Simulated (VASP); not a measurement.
Runs of VASP 6.6.1 on TePb. The structure is that of space group Fm-3m (No. 225), or close to it. The cells are those of the table. 

| task | cell | k mesh | smearing | gap on the mesh (eV) | pressure (GPa) | relaxed volume (Å³/atom) |
| --- | --- | --- | --- | --- | --- | --- |
| single point | a = 4.512 Å, angles 60.0°, 2 atoms | 8 × 8 × 8 | gaussian 0.02 eV | 0.56 | 0.1 | - |
| relaxation of cell and atoms | relaxed from a = 4.512 Å, angles 60.0°, 2 atoms | 8 × 8 × 8 | gaussian 0.02 eV | 0.56 | 0.0 | 32.53 |
| single point | a = 4.512 Å, angles 60.0°, 2 atoms | 6 × 6 × 6 | gaussian 0.02 eV | 0.56 | 0.1 | - |
| single point | a = 4.564 Å, angles 60.0°, 2 atoms | 6 × 6 × 6 | gaussian 0.1 eV | 0.63 | (a) | - |
| relaxation of cell and atoms | relaxed from a = 4.564 Å, angles 60.0°, 2 atoms | 6 × 6 × 6 | gaussian 0.02 eV | 0.56 | 0.0 | 32.54 |

Alike in all rows: level LDA; potentials or basis VASP PAW LDA potentials, release 64 (Te, Pb_d); no spin polarisation; cutoff (eV) 500.

Q: Estimate the missing entries.

A: (a) -1.5.

Caveats: spin-orbit coupling is left out, which moves the levels of the heavy elements.

A k mesh can miss the band edges, and the runs leave out spin-orbit coupling on Pb, Te.

Wall times with 2 atoms in the input: LDA single point (3 runs), 16 to 33 s each; LDA cell relaxation (2 runs), 34 to 40 s each. They ran on one MPI rank of Intel Xeon (Emerald Rapids) or Intel Xeon 8481C. Launch command: `mpirun -np 1 vasp_std > vasp.out`. Each time covers all that its run computed. The hosts were shared with other jobs.
